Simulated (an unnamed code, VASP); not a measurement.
**Re in VASP and in the unnamed code**

```
CELL_PARAMETERS angstrom
0.00000 1.90698 1.90698
1.90698 0.00000 1.90698
1.90698 1.90698 0.00000
ATOMIC_POSITIONS crystal
Re 0.00000 0.00000 0.00000
```

Alike in both runs: task single point; functional r2SCAN; k mesh 18 × 18 × 18; occupations gaussian, width 0.1 eV; no spin polarisation.

```csv
,VASP,unnamed code
version,VASP 6.6.1,unnamed code
potentials or method,"VASP PAW PBE potentials, release 64 (Re)","scalar-relativistic, plane waves, PAW"
plane-wave cutoff (eV),520,500
valence electrons in the cell,7,15
```

The unnamed code gave:

| Item | Value |
| --- | --- |
| gap on the k mesh at the Fermi level (eV) | none |
| pressure (GPa) | 27.4 |

Question: Which values does VASP return?

Answer: gap on the k mesh at the Fermi level (eV): none; pressure (GPa): 27.9.

VASP's potentials were made for PBE, not for r2SCAN. A gap of «none» marks a metal or a gap that the smearing closes. The functional is the same, so the differences come from potentials, cutoffs and numerics. VASP's potentials hold 7 valence electrons a cell and the unnamed code's 15, so a difference there can come from the potentials and not from the codes.

Neither program's run includes spin-orbit coupling.

Cost of the runs:

|  | VASP | unnamed code |
| --- | --- | --- |
| wall time | not given | 3.9 s |
| run on | 1 core | 1 thread |
| processor | Intel Xeon 8481C | Arm Neoverse V2 |
| launch command | `mpirun -np 1 vasp_std > vasp.out` | `dft run input.yaml --threads 1 --pin off --max-ram 2560MiB --backend cpu --events-out ev --progress --plain --runs-dir out` |

Each time is that of a single run on a shared host, so it is rough. A run may also have computed things that aren't shown. The unnamed code was a development build.
